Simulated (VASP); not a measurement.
# ZnS7 (P4mm) in VASP: relaxation of cell and atoms with PBE

Aim: the relaxation of cell and atoms of ZnS7 with PBE.

All numbers are computed with VASP 6.6.1; they aren't measurements. Logs are shortened: lines on timing, memory, paths and dates and some standing lists are left out, and cuts for length are marked.

## (1) The cell of the first run

Symmetry: P4mm, No. 99, tetragonal system. The conventional cell has a = 4.782 Å, b = 4.782 Å, c = 8.557 Å, α = 90.00°, β = 90.00°, γ = 90.00°. Zn (site symmetry 4mm) has 4 S at 2.42 Å within 3.2 Å. S (site symmetry 2mm) has 2 Zn at 2.42 Å and 2 S at 2.45 Å within 3.2 Å. S (site symmetry m) has 4 S at 2.14 to 2.64 Å within 2.8 Å. S (site symmetry 4mm) has 4 S at 2.45 Å within 3.2 Å.

The cell was generated, and may not be a known phase.

## (2) Relaxation of cell and atoms, PBE

Input file INCAR:

```
SYSTEM = ZnS7
  PREC = Accurate
  ENCUT = 600
  EDIFF = 1E-6
  ISMEAR = 0
  SIGMA = 0.1
  LREAL = .False.
  LASPH = .True.
  NELM = 80
  ALGO = Normal
  ISIF = 3
  LWAVE = .False.
  LCHARG = .False.
  GGA = PE
  IBRION = 2
  NSW = 100
  EDIFFG = -0.01
```

Input file KPOINTS:

```
regular mesh
0
Gamma
  6 6 4
  0 0 0
```

Input file POSCAR:

```
ZnS7
1.0
    4.7815237432      0.0000000000      0.0000000000
    0.0000000000      4.7815237432      0.0000000000
    0.0000000000      0.0000000000      8.5568790776
Zn S
1 7
Direct
    0.0000000000      0.0000000000      0.4601501287
    0.5000000000      0.0000000000      0.5057511805
    0.0000000000      0.5000000000      0.5057511805
    0.2758235808      0.2758235808      0.0405118545
    0.7241764192      0.7241764192      0.0405118545
    0.7241764192      0.2758235808      0.0405118545
    0.2758235808      0.7241764192      0.0405118545
    0.5000000000      0.5000000000      0.5708380125
```

Potentials or basis: VASP PAW PBE potentials, release 64 (Zn, S).

On the command line:

```console
> cat potpaw_PBE.64/Zn/POTCAR potpaw_PBE.64/S/POTCAR > POTCAR
> mpirun -np 1 vasp_std > vasp.out
```

OUTCAR:

```text
SYSTEM = ZnS7
   PREC = Accurate
   ENCUT = 600
   EDIFF = 1E-6
   ISMEAR = 0
   LREAL = .False.
   LASPH = .True.
   NELM = 80
   ISIF = 3
   GGA = PE
   IBRION = 2
   NSW = 100
   EDIFFG = -0.01

 ion  position               nearest neighbor table
   1  0.000  0.000  0.460-   2 2.42   3 2.42   3 2.42   2 2.42
   2  0.500  0.000  0.506-   1 2.42   1 2.42   8 2.45   8 2.45
   3  0.000  0.500  0.506-   1 2.42   1 2.42   8 2.45   8 2.45
   4  0.276  0.276  0.041-   6 2.14   7 2.14   7 2.64   6 2.64
   5  0.724  0.724  0.041-   6 2.14   7 2.14   7 2.64   6 2.64
   6  0.724  0.276  0.041-   4 2.14   5 2.14   4 2.64   5 2.64
   7  0.276  0.724  0.041-   4 2.14   5 2.14   4 2.64   5 2.64
   8  0.500  0.500  0.571-   2 2.45   3 2.45   2 2.45   3 2.45

  LATTYP: Found a simple tetragonal cell.
 ALAT       =     4.7815237432
 C/A-ratio  =     1.7895715962

  Lattice vectors:

 A1 = (   4.7815237432,   0.0000000000,   0.0000000000)
 A2 = (   0.0000000000,   4.7815237432,   0.0000000000)
 A3 = (   0.0000000000,   0.0000000000,   8.5568790776)

Analysis of symmetry for initial positions (statically):
=====================================================================
 Subroutine PRICEL returns:
 Original cell was already a primitive cell.

 Routine SETGRP: Setting up the symmetry group for a
 simple tetragonal supercell.

 Subroutine GETGRP returns: Found  8 space group operations
 (whereof  8 operations were pure point group operations)
 out of a pool of 16 trial point group operations.

The static configuration has the point symmetry C_4v.

Analysis of symmetry for dynamics (positions and initial velocities):
=====================================================================
 Subroutine PRICEL returns:
 Original cell was already a primitive cell.

 Routine SETGRP: Setting up the symmetry group for a
 simple tetragonal supercell.

 Subroutine GETGRP returns: Found  8 space group operations
 (whereof  8 operations were pure point group operations)
 out of a pool of 16 trial point group operations.

The dynamic configuration has the point symmetry C_4v.

 Subroutine INISYM returns: Found  8 space group operations
 (whereof  8 operations are pure point group operations),
 and found     1 'primitive' translations

----------------------------------------------------------------------------------------

                                     Primitive cell

  volume of cell :     195.6357

  direct lattice vectors                    reciprocal lattice vectors
     4.781523743  0.000000000  0.000000000     0.209138353  0.000000000  0.000000000
     0.000000000  4.781523743  0.000000000     0.000000000  0.209138353  0.000000000
     0.000000000  0.000000000  8.556879078     0.000000000  0.000000000  0.116865038

  length of vectors
     4.781523743  4.781523743  8.556879078     0.209138353  0.209138353  0.116865038

  position of ions in fractional coordinates (direct lattice)
     0.000000000  0.000000000  0.460150129
     0.500000000  0.000000000  0.505751180
     0.000000000  0.500000000  0.505751180
     0.275823581  0.275823581  0.040511854
     0.724176419  0.724176419  0.040511854
     0.724176419  0.275823581  0.040511854
     0.275823581  0.724176419  0.040511854
     0.500000000  0.500000000  0.570838012

  ion indices of the primitive-cell ions
   primitive index   ion index
                 1           1
                 2           2
                 3           3
                 4           4
                 5           5
                 6           6
                 7           7
                 8           8

----------------------------------------------------------------------------------------

 KPOINTS: regular mesh

Automatic generation of k-mesh.
 Grid dimensions read from file:
 generate k-points for:    6    6    4

 Generating k-lattice:

  Cartesian coordinates                     Fractional coordinates (reciprocal lattice)
     0.034856392  0.000000000  0.000000000     0.166666667  0.000000000  0.000000000
     0.000000000  0.034856392  0.000000000     0.000000000  0.166666667  0.000000000
     0.000000000  0.000000000  0.029216260     0.000000000  0.000000000  0.250000000

  Length of vectors
     0.034856392  0.034856392  0.029216260

  Shift w.r.t. Gamma in fractional coordinates (k-lattice)
     0.000000000  0.000000000  0.000000000

 Subroutine IBZKPT returns following result:
 ===========================================

 Found     30 irreducible k-points:

 Following reciprocal coordinates:
            Coordinates               Weight
  0.000000  0.000000  0.000000      1.000000
  0.166667  0.000000  0.000000      4.000000
  0.333333  0.000000  0.000000      4.000000
  0.500000  0.000000  0.000000      2.000000
  0.166667  0.166667  0.000000      4.000000
  0.333333  0.166667  0.000000      8.000000
[... 16 lines left out ...]
  0.333333  0.000000  0.500000      4.000000
  0.500000  0.000000  0.500000      2.000000
 [... further k-points ...]
   k-points           NKPTS =     30   k-points in BZ     NKDIM =     30   number of bands    NBANDS=     32
   number of dos      NEDOS =    301   number of ions     NIONS =      8
   total plane-waves  NPLWV = 112000
   dimension x,y,z NGX =    40 NGY =   40 NGZ =   70
   dimension x,y,z NGXF=    80 NGYF=   80 NGZF=  140
   ions per type =               1   7
   NGX,Y,Z   is equivalent  to a cutoff of  13.91, 13.91, 13.60 a.u.
   NGXF,Y,Z  is equivalent  to a cutoff of  27.81, 27.81, 27.20 a.u.
 SYSTEM =  ZnS7
   PREC   = accura    normal or accurate (medium, high low for compatibility)
   ISTART =      0    job   : 0-new  1-cont  2-samecut
   ICHARG =      2    charge: 1-file 2-atom 10-const
   ISPIN  =      1    spin polarized calculation?
   LNONCOLLINEAR =      F non collinear calculations
   LSORBIT =      F    spin-orbit coupling
   LASPH  =      T    aspherical Exc in radial PAW
   ENCUT  =  600.0 eV  44.10 Ry    6.64 a.u.   9.55  9.55 17.09*2*pi/ulx,y,z
   NELM   =     80;   NELMIN=  2; NELMDL= -5     # of ELM steps
   EDIFF  = 0.1E-05   stopping-criterion for ELM
   LREAL  =      F    real-space projection
   EDIFFG = -.1E-01   stopping-criterion for IOM
   NSW    =    100    number of steps for IOM
   IBRION =      2    ionic relax: 0-MD 1-quasi-New 2-CG
   NFREE  =      1    steps in history (QN), initial steepest desc. (CG)
   ISIF   =      3    stress and relaxation
   ISYM   =      2    0-nonsym 1-usesym 2-fastsym
   POTIM  = 0.5000    time-step for ionic-motion
   TEBEG  =    0.0;   TEEND  =   0.0 temperature during run
   PSTRESS=    0.0 pullay stress
   NELECT =      54.0000    total number of electrons
   NUPDOWN=      -1.0000    fix difference up-down
   EMIN   =  10.00;   EMAX   =-10.00  energy-range for DOS
   EFERMI =   0.00;   METHOD = LEGACY
   ISMEAR =     0;   SIGMA  =   0.10  broadening in eV -4-tet -1-fermi 0-gaus
   EFERMI_NEDOS =   21; number of points for ismear=-14 and -15
   IALGO  =     38    algorithm
   IMIX   =      4    mixing-type and parameters
     AMIX     =   0.40;   BMIX     =  1.00
     AMIX_MAG =   1.60;   BMIX_MAG =  1.00
  volume/ion in A,a.u.               =      24.45       165.03
  Fermi-wavevector in a.u.,A,eV,Ry     =   1.065917  2.014291 15.458656  1.136179
  Thomas-Fermi vector in A             =   2.201484
   LORBIT       =      0    0 simple, 1 ext, 2 COOP (PROOUT), +10 PAW based schemes
   GGA     = PE    functional components
   LHFCALC =     F    Hartree Fock is set to
   AEXX    =    0.0000 exact exchange contribution
   IVDW    =     0    specifies the selected vdW correction
   LEPSILON=     F    determine dielectric tensor
   LRPA    =     F    only Hartree local field effects (RPA)
 conjugate gradient relaxation of ions
 non-spin polarized calculation
 Gauss-broadening in eV      SIGMA  =   0.10
  energy-cutoff  :      600.00
  volume of cell :      195.64
 maximum number of plane-waves:      6575
 NGX is ok and might be reduce to    40

--------------------------------------- Ionic step        1  -------------------------------------------

 number of electron      53.9999985 magnetization

 Free energy of the ion-electron system (eV)
  ---------------------------------------------------
  ext. energy  EPLUGINS =         0.00000000
  ---------------------------------------------------
  free energy    TOTEN  =       -27.90432972 eV

  energy without entropy =      -27.85117145  energy(sigma->0) =      -27.87775058

------------------------ aborting loop because EDIFF is reached ----------------------------------------

  FORCE on cell =-STRESS in cart. coord.  units (eV):
  Direction    XX          YY          ZZ          XY          YZ          ZX
  --------------------------------------------------------------------------------------
  -------------------------------------------------------------------------------------
  Total        0.1104519      0.1104519     -0.0272349      0.0000000      0.0000000      0.0000000
  in kB        0.9045562      0.9045562     -0.2230427      0.0000000      0.0000000      0.0000000
  external PRESSURE =       0.5286899 kB  Pullay stress =       0.0000000 kB
[... 107 lines left out ...]
  FREE ENERGIE OF THE ION-ELECTRON SYSTEM (eV)
  ---------------------------------------------------
  free  energy   TOTEN  =       -27.9051993629 eV

  energy  without entropy=      -27.8510207025  energy(sigma->0) =      -27.87811003

[... ionic steps 4 to 8 ...]

--------------------------------------- Ionic step        9  -------------------------------------------

 number of electron      53.9999987 magnetization

------------------------ aborting loop because EDIFF is reached ----------------------------------------
[... 79 lines left out ...]
--------------------------------------- Ionic step       11  -------------------------------------------

 number of electron      53.9999987 magnetization

 Free energy of the ion-electron system (eV)
  ---------------------------------------------------
  ext. energy  EPLUGINS =         0.00000000
  ---------------------------------------------------
  free energy    TOTEN  =       -27.90565768 eV

  energy without entropy =      -27.85140958  energy(sigma->0) =      -27.87853363

 E-fermi :   2.5271     XC(G=0):  -8.3875

 val. band max:        2.5055173667   @ k =   0.5000   0.0000   0.0000
 cond. band min:       2.5505269691   @ k =   0.5000   0.5000   0.0000
 fundamental gap:      0.0450096024
 Fermi energy:         2.5270918093

 k-point     1 :       0.0000    0.0000    0.0000
  band No.  band energies     occupation
      1     -15.1062      2.00000
      2     -12.3251      2.00000
      3     -10.7345      2.00000
      4     -10.7345      2.00000
      5      -9.3585      2.00000
      6      -7.5162      2.00000
[... 829 lines left out ...]
     31       5.9876      0.00000
     32       6.1283      0.00000

 [... further k-points ...]

------------------------ aborting loop because EDIFF is reached ----------------------------------------

  FORCE on cell =-STRESS in cart. coord.  units (eV):
  Direction    XX          YY          ZZ          XY          YZ          ZX
  --------------------------------------------------------------------------------------
  -------------------------------------------------------------------------------------
  Total       -0.0492017     -0.0492017      0.0301454      0.0000000      0.0000000      0.0000000
  in kB       -0.4010267     -0.4010267      0.2457050      0.0000000      0.0000000      0.0000000
  external PRESSURE =      -0.1854494 kB  Pullay stress =       0.0000000 kB
[... 23 lines left out ...]
  FREE ENERGIE OF THE ION-ELECTRON SYSTEM (eV)
  ---------------------------------------------------
  free  energy   TOTEN  =       -27.9056576756 eV

  energy  without entropy=      -27.8514095752  energy(sigma->0) =      -27.87853363

 reached required accuracy - stopping structural energy minimisation
```

Run time: 31 min. Hardware: 1 thread of Intel Xeon Platinum 8259CL at 2.50GHz (Skylake/Cascade Lake), shared host; peak memory 0.45 GiB.

Results:

```
Free energy                           : -27.9057 eV
Relaxed volume                        : 24.57 Å³/atom
Relaxed cell                          : a = 4.800 Å, b = 4.800 Å, c = 8.533 Å, α = 90.00°, β = 90.00°, γ = 90.00°
Space group after relaxing (to 0.1 Å) : P4mm (No. 99)
Energy gained by relaxing             : 0.2 meV/atom
Ionic steps                           : 11
Pressure after relaxing               : 0.0 GPa
Largest force after relaxing          : 0.009 eV/Å
Band gap on the k mesh                : zero (bands 27 and 28 overlap by 1.01 eV)
```

Forces in eV/Å, atoms in the order of the input:
```
Zn   0.000  0.000  0.002
S    0.000  0.000  0.005
S    0.000  0.000  0.005
S   -0.007 -0.007 -0.002
S    0.007  0.007 -0.002
S    0.007 -0.007 -0.002
S   -0.007  0.007 -0.002
S    0.000  0.000 -0.004
```

Step by step:
| step | energy change (eV) | largest force (eV/Å) | pressure (GPa) | volume (Å³) |
| --- | --- | --- | --- | --- |
| 1 | 0.0000 | 0.0399 | 0.05 | 195.64 |
| 2 | -0.0004 | 0.0338 | 0.01 | 195.86 |
| 3 | -0.0009 | 0.0292 | -0.06 | 196.24 |
| 4 | -0.0008 | 0.0298 | -0.18 | 197.00 |
| 5 | -0.0010 | 0.0292 | -0.10 | 196.56 |
| 6 | -0.0012 | 0.0223 | 0.01 | 196.43 |
| 7 | -0.0012 | 0.0226 | 0.01 | 196.44 |
| 8 | -0.0012 | 0.0214 | 0.01 | 196.44 |
| 9 | -0.0013 | 0.0184 | -0.01 | 196.46 |
| 10 | -0.0014 | 0.0129 | -0.02 | 196.50 |
| 11 | -0.0013 | 0.0095 | -0.02 | 196.57 |

Final structure:
```
CELL_PARAMETERS angstrom
4.79975 0.00000 0.00000
0.00000 4.79975 0.00000
0.00000 0.00000 8.53257
ATOMIC_POSITIONS crystal
Zn 0.00000 0.00000 0.46263
S 0.50000 0.00000 0.50527
S 0.00000 0.50000 0.50527
S 0.27793 0.27793 0.04053
S 0.72207 0.72207 0.04053
S 0.72207 0.27793 0.04053
S 0.27793 0.72207 0.04053
S 0.50000 0.50000 0.56926
```

Levels at points of the mesh, in eV from the Fermi level:
```tsv
k point	band 25	band 26	band 27	band 28	band 29	band 30
(0.00, 0.00, 0.00)	-1.12	-0.91	0.72	1.15	3.43	3.43
(0.50, 0.00, 0.00)	-1.39	-0.82	-0.06	-0.02	0.05	2.06
(0.50, 0.50, 0.00)	-1.25	-0.54	-0.54	0.02	0.05	0.05
(0.00, 0.00, 0.50)	-1.11	-0.79	0.70	1.15	3.38	3.38
(0.50, 0.00, 0.50)	-1.39	-0.81	-0.04	-0.03	0.06	2.06
(0.50, 0.50, 0.50)	-1.25	-0.54	-0.54	0.03	0.04	0.04
```

The gap in the log of VASP goes by the Fermi energy; the results here count the filled bands.